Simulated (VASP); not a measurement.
# MoS2 in VASP: a series of runs

Runs on MoS2. Level: PBEsol. Tasks: single point.

All numbers are computed with VASP 6.6.1; they aren't measurements. Logs are shortened: lines on timing, memory, paths and dates and some standing lists are left out, and cuts for length are marked.

## Step 1: The cell of the first run

The cell holds a slab with vacuum, 6 atoms: a = 3.185 Å, b = 3.185 Å, c = 21.671 Å, α = 90.00°, β = 90.00°, γ = 120.00°.

## Step 2: Single point, PBEsol

The input, INCAR:

```
PREC = Accurate ; ENCUT = 500
EDIFF = 1E-6 ; ISMEAR = 1
SIGMA = 0.1 ; LREAL = F
LASPH = T ; NELM = 120
ALGO = Normal ; ISIF = 2
LWAVE = F ; LCHARG = F
GGA = PS ; NBANDS = 35
GGA_COMPAT = F
```

The input, KPOINTS:

```
Automatic mesh
0
Gamma
  8 8 1
```

The input, POSCAR:

```
MoS2
1.0
    3.1845410000      0.0000000000      0.0000000000
   -1.5922710000      2.7578940000      0.0000000000
    0.0000000000      0.0000000000     21.6705350000
Mo S
2 4
Direct
    0.6666666667      0.3333333333      0.1488400000
    0.3333333333      0.6666666667      0.8511600000
    0.3333333333      0.6666666667      0.2203750000
    0.6666666667      0.3333333333      0.9227490000
    0.3333333333      0.6666666667      0.0772510000
    0.6666666667      0.3333333333      0.7796250000
```

Potentials or basis: VASP PAW PBE potentials, release 64 (Mo_sv, S).

Run with:

```sh
> cat potpaw_PBE.64/Mo_sv/POTCAR potpaw_PBE.64/S/POTCAR > POTCAR
> mpirun -np 1 vasp_std > vasp.out
```

OUTCAR:

```text
PREC = Accurate
   ENCUT = 500
   EDIFF = 1E-6
   ISMEAR = 1
   LREAL = F
   LASPH = T
   NELM = 120
   ISIF = 2
   GGA = PS

 ion  position               nearest neighbor table
   1  0.667  0.333  0.149-   3 2.40   3 2.40   3 2.40   5 2.41   5 2.41   5 2.41
   2  0.333  0.667  0.851-   6 2.40   6 2.40   6 2.40   4 2.41   4 2.41   4 2.41
   3  0.333  0.667  0.220-   1 2.40   1 2.40   1 2.40
   4  0.667  0.333  0.923-   2 2.41   2 2.41   2 2.41
   5  0.333  0.667  0.077-   1 2.41   1 2.41   1 2.41
   6  0.667  0.333  0.780-   2 2.40   2 2.40   2 2.40

  LATTYP: Found a hexagonal cell.
 ALAT       =     3.1845410000
 C/A-ratio  =     6.8049163129

  Lattice vectors:

 A1 = (   3.1845410000,   0.0000000000,   0.0000000000)
 A2 = (  -1.5922710000,   2.7578940000,   0.0000000000)
 A3 = (   0.0000000000,   0.0000000000,  21.6705350000)

Analysis of symmetry for initial positions (statically):
=====================================================================
 Subroutine PRICEL returns:
 Original cell was already a primitive cell.

 Routine SETGRP: Setting up the symmetry group for a
 hexagonal supercell.

 Subroutine GETGRP returns: Found 12 space group operations
 (whereof 12 operations were pure point group operations)
 out of a pool of 24 trial point group operations.

The static configuration has the point symmetry D_3d.

Analysis of symmetry for dynamics (positions and initial velocities):
=====================================================================
 Subroutine PRICEL returns:
 Original cell was already a primitive cell.

 Routine SETGRP: Setting up the symmetry group for a
 hexagonal supercell.

 Subroutine GETGRP returns: Found 12 space group operations
 (whereof 12 operations were pure point group operations)
 out of a pool of 24 trial point group operations.

The dynamic configuration has the point symmetry D_3d.

 Subroutine INISYM returns: Found 12 space group operations
 (whereof 12 operations are pure point group operations),
 and found     1 'primitive' translations

----------------------------------------------------------------------------------------

                                     Primitive cell

  volume of cell :     190.3242

  direct lattice vectors                    reciprocal lattice vectors
     3.184541000  0.000000000  0.000000000     0.314016996  0.181297815  0.000000000
    -1.592271000  2.757894000  0.000000000     0.000000000  0.362595517  0.000000000
[... 81 lines left out ...]
   NSW    =      0    number of steps for IOM
   IBRION =     -1    ionic relax: 0-MD 1-quasi-New 2-CG
   NFREE  =      0    steps in history (QN), initial steepest desc. (CG)
   ISIF   =      2    stress and relaxation
   ISYM   =      2    0-nonsym 1-usesym 2-fastsym
   POTIM  = 0.5000    time-step for ionic-motion
   TEBEG  =    0.0;   TEEND  =   0.0 temperature during run
   PSTRESS=    0.0 pullay stress
   NELECT =      52.0000    total number of electrons
   NUPDOWN=      -1.0000    fix difference up-down
   EMIN   =  10.00;   EMAX   =-10.00  energy-range for DOS
   EFERMI =   0.00;   METHOD = LEGACY
   ISMEAR =     1;   SIGMA  =   0.10  broadening in eV -4-tet -1-fermi 0-gaus
   EFERMI_NEDOS =   21; number of points for ismear=-14 and -15
   IALGO  =     38    algorithm
   IMIX   =      4    mixing-type and parameters
     AMIX     =   0.40;   BMIX     =  1.00
     AMIX_MAG =   1.60;   BMIX_MAG =  1.00
  volume/ion in A,a.u.               =      31.72       214.06
  Fermi-wavevector in a.u.,A,eV,Ry     =   1.062294  2.007444 15.353737  1.128468
  Thomas-Fermi vector in A             =   2.197739
   LORBIT       =      0    0 simple, 1 ext, 2 COOP (PROOUT), +10 PAW based schemes
   GGA     = PS    functional components
   LHFCALC =     F    Hartree Fock is set to
   AEXX    =    0.0000 exact exchange contribution
   IVDW    =     0    specifies the selected vdW correction
   LEPSILON=     F    determine dielectric tensor
   LRPA    =     F    only Hartree local field effects (RPA)
 non-spin polarized calculation
 Methfessel and Paxton  Order N= 1 SIGMA  =   0.10
  energy-cutoff  :      500.00
  volume of cell :      190.32
 maximum number of plane-waves:      4850
 NGX is ok and might be reduce to    24

 number of electron      52.0000003 magnetization

 Free energy of the ion-electron system (eV)
  ---------------------------------------------------
  ext. energy  EPLUGINS =         0.00000000
  ---------------------------------------------------
  free energy    TOTEN  =       -46.83919407 eV

  energy without entropy =      -46.83928476  energy(sigma->0) =      -46.83922430

 E-fermi :   1.6528     XC(G=0):  -6.6780

 val. band max:        1.5686421741   @ k =   0.0000   0.0000   0.0000
 cond. band min:       3.0052779168   @ k =   0.3750   0.2500   0.0000
 fundamental gap:      1.4366357427
 Fermi energy:         1.6528255466

 k-point     1 :       0.0000    0.0000    0.0000
  band No.  band energies     occupation
      1     -59.5640      2.00000
      2     -59.5640      2.00000
      3     -33.7433      2.00000
      4     -33.7433      2.00000
      5     -33.5333      2.00000
      6     -33.5333      2.00000
[... 369 lines left out ...]
     34       6.0486      0.00000
     35       7.9870      0.00000

------------------------ aborting loop because EDIFF is reached ----------------------------------------

  FORCE on cell =-STRESS in cart. coord.  units (eV):
  Direction    XX          YY          ZZ          XY          YZ          ZX
  --------------------------------------------------------------------------------------
  -------------------------------------------------------------------------------------
  Total       -2.8038935     -2.8038947     -0.9421753      0.0000005      0.0000000      0.0000000
  in kB      -23.6035894    -23.6035996     -7.9313710      0.0000043      0.0000000      0.0000000
  external PRESSURE =     -18.3795200 kB  Pullay stress =       0.0000000 kB

 VOLUME and BASIS-vectors are now :
 -----------------------------------------------------------------------------
  energy-cutoff  :      500.00
  volume of cell :      190.32
      direct lattice vectors                 reciprocal lattice vectors
     3.184541000  0.000000000  0.000000000     0.314016996  0.181297815  0.000000000
    -1.592271000  2.757894000  0.000000000     0.000000000  0.362595517  0.000000000
     0.000000000  0.000000000 21.670535000     0.000000000  0.000000000  0.046145607

 POSITION                                       TOTAL-FORCE (eV/Angst)
 -----------------------------------------------------------------------------------
      1.59227      0.91930      3.22544        -0.000000      0.000000     -0.005846
     -0.00000      1.83860     18.44509         0.000000      0.000000      0.005846
     -0.00000      1.83860      4.77564         0.000000     -0.000000     -0.130391
      1.59227      0.91930     19.99646        -0.000000      0.000000     -0.114591
     -0.00000      1.83860      1.67407        -0.000000     -0.000000      0.114591
      1.59227      0.91930     16.89489         0.000000      0.000000      0.130391
 -----------------------------------------------------------------------------------
    total drift:                                0.000000     -0.000000      0.000000

  FREE ENERGIE OF THE ION-ELECTRON SYSTEM (eV)
  ---------------------------------------------------
  free  energy   TOTEN  =       -46.8391940719 eV

  energy  without entropy=      -46.8392847616  energy(sigma->0) =      -46.83922430
```

Run time: 1.8 min. Hardware: 1 thread of Intel Xeon 8481C, shared host; peak memory 0.29 GiB.

What came out:

```yaml
Free_energy: -46.8392 eV
Largest_force: 0.130 eV/Å
Band_gap_on_the_k_mesh: 1.44 eV (least direct gap 1.95 eV)
```

Forces in eV/Å, atoms in the order of the input:
```
Mo   0.000  0.000 -0.006
Mo   0.000  0.000  0.006
S    0.000  0.000 -0.130
S    0.000  0.000 -0.115
S    0.000  0.000  0.115
S    0.000  0.000  0.130
```

Caveat: there is no dipole correction, which matters where the two faces differ; the PAW data sets were made with another functional, which shifts forces and pressure a little.

## Step 3: Single point, PBEsol

This run uses another cell than the first one.

The input, INCAR:

```
  ALGO = Normal
  EDIFF = 1E-6
  ENCUT = 500
  GGA = PS
  GGA_COMPAT = F
  ISIF = 2
  ISMEAR = 1
  LASPH = T
  LCHARG = T
  LELF = T
  LREAL = F
  LVHAR = T
  LWAVE = F
  NBANDS = 35
  NELM = 120
  PREC = Accurate
  SIGMA = 0.1
```

The input, KPOINTS:

```
k-points
0
Gamma
  8 8 1
```

Edit POSCAR of step 2 so:

```diff
@@ -2,5 +2,5 @@
 1.0
-    3.1845410000      0.0000000000      0.0000000000
-   -1.5922710000      2.7578940000      0.0000000000
-    0.0000000000      0.0000000000     21.6705350000
+    3.1305552995      0.0000000000      0.0000000000
+   -1.5652781413      2.7111410019      0.0000000000
+    0.0000000000      0.0000000000     21.3031668263
 Mo S
```

Potentials or basis: VASP PAW PBE potentials, release 64 (Mo_sv, S).

Run with:

```sh
> cat potpaw_PBE.64/Mo_sv/POTCAR potpaw_PBE.64/S/POTCAR > POTCAR
> mpirun -np 1 vasp_std > vasp.out
```

Run time: 84 s. Hardware: 1 thread of Intel Xeon 8481C, shared host; peak memory 0.3 GiB.

The run converged. Its results:

| Quantity | Value |
| --- | --- |
| Free energy | -46.8162 eV |
| Largest force | 0.782 eV/Å |
| Band gap on the k mesh | 1.52 eV (least direct gap 2.10 eV) |

Forces in eV/Å, atoms in the order of the input:
```
Mo   0.000  0.000 -0.005
Mo   0.000  0.000  0.005
S    0.000  0.000  0.776
S    0.000  0.000  0.782
S    0.000  0.000 -0.782
S    0.000  0.000 -0.776
```

Levels at points of the mesh, in eV from the valence-band top:
```tsv
k point	band 24	band 25	band 26	band 27	band 28	band 29
(0.00, 0.00, 0.00)	-1.79	-0.58	0.00	2.51	2.51	2.52
(0.50, 0.00, 0.00)	-1.37	-1.11	-1.08	1.98	1.99	2.49
```

Caveat: there is no dipole correction, which matters where the two faces differ; the PAW data sets were made with another functional, which shifts forces and pressure a little.

## Step 4: Single point, PBEsol

This run uses another cell than the first one.

The input, INCAR:

```
PREC = Accurate
ENCUT = 500
EDIFF = 1E-6
ISMEAR = 1
SIGMA = 0.1
LREAL = F
LASPH = T
NELM = 120
ALGO = Normal
ISIF = 2
LWAVE = F
LCHARG = F
GGA = PS
NBANDS = 35
GGA_COMPAT = F
```

The input, KPOINTS:

```
Automatic mesh
0
Gamma
  8 8 1
```

Edit POSCAR of step 3 so:

```diff
@@ -2,5 +2,5 @@
 1.0
-    3.1305552995      0.0000000000      0.0000000000
-   -1.5652781413      2.7111410019      0.0000000000
-    0.0000000000      0.0000000000     21.3031668263
+    3.2622431866      0.0000000000      0.0000000000
+   -1.6311221055      2.8251860820      0.0000000000
+    0.0000000000      0.0000000000     22.1992918772
 Mo S
```

Run with:

```sh
> cat potpaw_PBE.64/Mo_sv/POTCAR potpaw_PBE.64/S/POTCAR > POTCAR
> mpirun -np 1 vasp_std > vasp.out
```

Wall time 2.8 min (1 thread of Intel Xeon 8481C, shared host); peak memory 0.3 GiB.

The run converged. Its results:

```
Free energy            : -46.4459 eV
Largest force          : 1.196 eV/Å
Band gap on the k mesh : 1.32 eV (least direct gap 1.76 eV)
```

Forces in eV/Å, atoms in the order of the input:
```
Mo   0.000  0.000 -0.006
Mo   0.000  0.000  0.006
S    0.000  0.000 -1.196
S    0.000  0.000 -1.171
S    0.000  0.000  1.171
S    0.000  0.000  1.196
```

Levels at points of the mesh, in eV from the valence-band top:
| k point | band 22 | band 23 | band 24 | band 25 | band 26 | band 27 | band 28 | band 29 | band 30 | band 31 |
| --- | --- | --- | --- | --- | --- | --- | --- | --- | --- | --- |
| (0.00, 0.00, 0.00) | -1.77 | -1.77 | -1.60 | -0.39 | 0.00 | 2.22 | 2.22 | 2.23 | 2.23 | 2.41 |
| (0.50, 0.00, 0.00) | -2.08 | -1.36 | -1.31 | -0.93 | -0.90 | 1.69 | 1.70 | 2.13 | 2.20 | 3.14 |

Caveat: there is no dipole correction, which matters where the two faces differ; the PAW data sets were made with another functional, which shifts forces and pressure a little.

## Step 5: Summary

```tsv
cell	gap on the mesh (eV)	largest force (eV/Å)
a = 3.185, b = 3.185, c = 21.671 Å, angles 90.0, 90.0, 120.0°, 6 atoms	1.44	0.13
a = 3.131, b = 3.131, c = 21.303 Å, angles 90.0, 90.0, 120.0°, 6 atoms	1.52	0.78
a = 3.262, b = 3.262, c = 22.199 Å, angles 90.0, 90.0, 120.0°, 6 atoms	1.32	1.20
```

Alike in all rows: task single point; level PBEsol; potentials or basis VASP PAW PBE potentials, release 64 (Mo_sv, S); no spin polarisation; k mesh 8 × 8 × 1; cutoff (eV) 500; smearing methfessel-paxton 0.1 eV.

Caveats: there is no dipole correction, which matters where the two faces differ; the PAW data sets were made with another functional, which shifts forces and pressure a little.

Absolute energies hang on the potentials; compare differences alone.
